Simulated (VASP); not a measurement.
## TiAl3: single point with PBE

TiAl3:

```
CELL_PARAMETERS angstrom
-1.95913 1.95913 4.40157
1.95913 -1.95913 4.40157
1.95913 1.95913 -4.40157
ATOMIC_POSITIONS crystal
Ti 0.00000 0.00000 0.00000
Al 0.50000 0.50000 0.00000
Al 0.75000 0.25000 0.50000
Al 0.25000 0.75000 0.50000
```

```
Program             : VASP 6.6.1
Task                : single point
Functional          : PBE
Potentials or basis : VASP PAW PBE potentials, release 64 (Ti_sv, Al)
Cutoff              : 520 eV
k mesh              : 16 × 16 × 16
Occupations         : gaussian, width 0.1 eV
Spin                : no spin polarisation
```

| Quantity | Value |
| --- | --- |
| Pressure | -5.5 GPa |
| Band gap on the k mesh | zero (an odd number of electrons rules out a gap without spin polarisation) |

Levels at points of the mesh, in eV from the Fermi level:
| k point | band 7 | band 8 | band 9 | band 10 | band 11 | band 12 | band 13 | band 14 | band 15 | band 16 |
| --- | --- | --- | --- | --- | --- | --- | --- | --- | --- | --- |
| (0.00, 0.00, 0.00) | -2.54 | -1.26 | -1.15 | -1.15 | 0.77 | 1.61 | 1.61 | 1.99 | 2.23 | 3.38 |
| (0.50, 0.00, 0.00) | -3.44 | -2.98 | -1.00 | -0.23 | 0.47 | 1.64 | 1.98 | 2.49 | 3.01 | 4.14 |
| (0.50, 0.50, 0.00) | -4.28 | -3.58 | -2.63 | -2.17 | -0.92 | 1.59 | 1.77 | 2.55 | 2.58 | 2.83 |
| (0.50, 0.50, 0.50) | -1.88 | -0.93 | -0.93 | -0.21 | 0.67 | 0.67 | 0.86 | 2.93 | 4.13 | 5.74 |

It took 15 min on 1 thread of Intel(R) Xeon(R) 6975P-C (Granite Rapids), with other jobs on the host, peak memory 0.56 GiB.

Caveat: the cell stands under tension.
